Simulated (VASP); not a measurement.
Input of a VASP 6.6.1 run:

File INCAR:

```
PREC     = Accurate       # precision mode
ENCUT    = 600            # plane-wave cutoff, eV
EDIFF    = 1E-6           # SCF threshold, eV
ISMEAR   = 1              # smearing method
SIGMA    = 0.1            # smearing width, eV
LREAL    = Auto         
LASPH    = True           # aspherical terms in the spheres
NELM     = 120            # most SCF steps
ALGO     = Normal         # electronic algorithm
ISIF     = 2              # what is computed and relaxed
LWAVE    = False          # write WAVECAR
LCHARG   = True           # write CHGCAR
LELF     = True           # ELF
LVHAR    = True         
NBANDS   = 142            # bands
GGA_COMPAT= False
```

KPOINTS

```
Automatic mesh
0
Gamma
  2 2 2
```

Contents of POSCAR:

```
HfN
1.0
   -4.5478633472      4.5478633472      4.5478633472
    4.5478633472     -4.5478633472      4.5478633472
    4.5478633472      4.5478633472     -4.5478633472
Hf N
16 16
Direct
    0.0000000000      0.0000000000      0.0000000000
    0.0000000000      0.2500000000      0.7500000000
    0.0000000000      0.5000000000      0.5000000000
    0.0000000000      0.7500000000      0.2500000000
    0.2500000000      0.0000000000      0.7500000000
    0.2500000000      0.2500000000      0.5000000000
    0.2500000000      0.5000000000      0.2500000000
    0.2500000000      0.7500000000      0.0000000000
    0.5000000000      0.0000000000      0.5000000000
    0.5000000000      0.2500000000      0.2500000000
    0.5000000000      0.5000000000      0.0000000000
    0.5000000000      0.7500000000      0.7500000000
    0.7500000000      0.0000000000      0.2500000000
    0.7500000000      0.2500000000      0.0000000000
    0.7500000000      0.5000000000      0.7500000000
    0.7500000000      0.7500000000      0.5000000000
    0.0000000000      0.0000000000      0.5000000000
    0.0000000000      0.2500000000      0.2500000000
    0.0000000000      0.5000000000      0.0000000000
    0.0000000000      0.7500000000      0.7500000000
    0.2500000000      0.0000000000      0.2500000000
    0.2500000000      0.2500000000      0.0000000000
    0.2500000000      0.5000000000      0.7500000000
    0.2500000000      0.7500000000      0.5000000000
    0.5000000000      0.0000000000      0.0000000000
    0.5000000000      0.2500000000      0.7500000000
    0.5000000000      0.5000000000      0.5000000000
    0.5000000000      0.7500000000      0.2500000000
    0.7500000000      0.0000000000      0.7500000000
    0.7500000000      0.2500000000      0.5000000000
    0.7500000000      0.5000000000      0.2500000000
    0.7500000000      0.7500000000      0.0000000000
```

Potentials or basis: VASP PAW LDA potentials, release 64 (Hf_pv, N).

Command:

```console
$ cat potpaw_LDA.64/Hf_pv/POTCAR potpaw_LDA.64/N/POTCAR > POTCAR
$ mpirun -np 1 vasp_std > vasp.out
```

(1) What does it give for the pressure?

(2) What does it give for the band gap on the k mesh?

Answers

(1) -15.1 GPa.

(2) zero (bands 120 and 121 overlap by 1.74 eV).

Caveat: the k points lie up to 0.49 Å⁻¹ apart, too coarse for converged energies and pressures of a metal; spin-orbit coupling is left out, which moves the levels of the heavy elements.

Cost: the LDA single point behind this (32 atoms in its input) took 10 min of wall time on one MPI rank of virtual AMD Turin. The host was shared with other jobs.
